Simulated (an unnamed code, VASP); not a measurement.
## TiCo: VASP beside the unnamed code

Contents of POSCAR:

```
TiCo
1.0
    3.0568921043      0.0000000000      0.0000000000
    0.0000000000      3.0568921043      0.0000000000
    0.0000000000      0.0000000000      3.0568921043
Ti Co
1 1
Direct
    0.0000000000      0.0000000000      0.0000000000
    0.5000000000      0.5000000000      0.5000000000
```

INCAR.step1

```
SYSTEM = TiCo
  ALGO = Normal
  EDIFF = 1E-4
  ENCUT = 520
  GGA = PE
  ISMEAR = 0
  ISPIN = 2
  LASPH = .TRUE.
  LCHARG = .FALSE.
  LMAXMIX = 4
  LREAL = .FALSE.
  LWAVE = .TRUE.
  MAGMOM = -0.36 1.64
  NBANDS = 22
  NELM = 150
  PREC = Accurate
  SIGMA = 0.05
```

File INCAR.step2:

```
SYSTEM = TiCo
  ALGO = Normal
  EDIFF = 1E-6
  ENCUT = 520
  ISIF = 2
  ISMEAR = 0
  ISPIN = 2
  ISTART = 1
  LASPH = .TRUE.
  LCHARG = .FALSE.
  LMAXMIX = 4
  LMIXTAU = .TRUE.
  LORBIT = 11
  LREAL = .FALSE.
  LWAVE = .FALSE.
  MAGMOM = -0.36 1.64
  METAGGA = R2SCAN
  NBANDS = 22
  NELM = 150
  PREC = Accurate
  SIGMA = 0.05
```

The input KPOINTS:

```
k-points
0
G
  12 12 12
  0 0 0
```

Input for the unnamed code:

```yaml
crystal:
  lattice:
    - [3.0568921043, 0.0, 0.0]
    - [0.0, 3.0568921043, 0.0]
    - [0.0, 0.0, 3.0568921043]
  atoms:
    - { symbol: Ti, position: [0.0, 0.0, 0.0], spin: -0.36 }
    - { symbol: Co, position: [0.5, 0.5, 0.5], spin: 1.64 }
basis:
  ecutwfc: 500
  ecutrho_ratio: 4
kpoints:
  mp_grid: { grid: [12, 12, 12] }
hamiltonian:
  xc: r2scan
scf:
  occupations: { method: gaussian, width: 0.05 }
output:
  forces: true
  stress: true
  eigenvalues: true
  populations: true
magnetization:
  spin_polarized: true
```

Alike in both runs: task single point; functional r2SCAN; k mesh 12 × 12 × 12; occupations gaussian, width 0.05 eV; collinear spin.

|  | VASP | unnamed code |
| --- | --- | --- |
| version | VASP 6.6.1 | unnamed code |
| potentials or method | VASP PAW PBE potentials, release 64 (Ti_sv, Co) | scalar-relativistic, plane waves, PAW |
| plane-wave cutoff (eV) | 520 | 500 |
| valence electrons in the cell | 21 | 29 |

|  | VASP | unnamed code | unnamed code less VASP |
| --- | --- | --- | --- |
| gap on the k mesh at the Fermi level (eV) | none | none | - |
| pressure (GPa) | -9.0 | -9.3 | -0.25 |
| net moment per atom (μB) | 0.45 | 0.45 | +0.001 |
| size of the moment on the site where the two differ most (μB) | 1.52 | 1.55 | +0.027 |

VASP's potentials were made for PBE, not for r2SCAN. Site moments also hang on the region over which each program counts them. A gap of «none» marks a metal or a gap that the smearing closes. The functional is the same, so the differences come from potentials, cutoffs and numerics. VASP's potentials hold 21 valence electrons a cell and the unnamed code's 29, so a difference there can come from the potentials and not from the codes. The unnamed code's warnings: stability check not made.

Run times:

|  | VASP | unnamed code |
| --- | --- | --- |
| wall time | not given | 8.9 s |
| run on | 1 core | 4 threads |
| processor | Intel Xeon 8259CL | Intel Xeon Platinum 8259CL (Skylake/Cascade Lake) |
| launch command | `mpirun -np 1 vasp_std > vasp.out` | `dft run input.yaml --threads 4 --pin off --max-ram 7168MiB --backend cpu --events-out ev --progress --plain --runs-dir out` |

Each run was timed once on a host shared with other jobs, which can slow it. A time includes anything else that the run computed. The unnamed code was a development build. These times show the scale of the cost.
